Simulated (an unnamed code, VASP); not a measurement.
**One calculation of GaSb, two programs**

```
CELL_PARAMETERS angstrom
0.04536 3.05519 3.05519
3.05519 0.04536 3.05519
3.05519 3.05519 0.04536
ATOMIC_POSITIONS crystal
Ga 0.00110 0.00110 0.00110
Sb 0.24890 0.24890 0.24890
```

Alike in both runs: task single point; functional PBEsol; k mesh 12 × 12 × 12; occupations gaussian, width 0.01 eV; no spin polarisation.

```csv
,VASP,unnamed code
version,VASP 6.6.1,unnamed code
potentials or method,"VASP PAW PBE potentials, release 64 (Ga_d, Sb), cutoff 500 eV","scalar-relativistic, all-electron LAPW"
```

|  | VASP | unnamed code | unnamed code less VASP |
| --- | --- | --- | --- |
| gap on the k mesh at the Fermi level (eV) | 0.11 | 0.10 | -0.006 |
| least direct gap on the mesh (eV) | 0.11 | 0.10 | -0.006 |

VASP's potentials were made for PBE, not for PBEsol. The unnamed code ran all-electron here, and VASP with PAW potentials.

Neither program's run includes spin-orbit coupling.

Time and hardware:

|  | VASP | unnamed code |
| --- | --- | --- |
| wall time | not given | 47 s |
| run on | 1 core | 4 threads |
| processor | Intel Xeon 8259CL | Intel Xeon Platinum 8259CL (Skylake/Cascade Lake) |
| launch command | `mpirun -np 1 vasp_std > vasp.out` | `dft run input.yaml --threads 4 --pin off --max-ram 8192MiB --backend cpu --events-out ev --progress --plain --runs-dir out` |

Each time is that of a single run on a shared host, so it is rough. A time includes anything else that the run computed. The unnamed code was a development build.
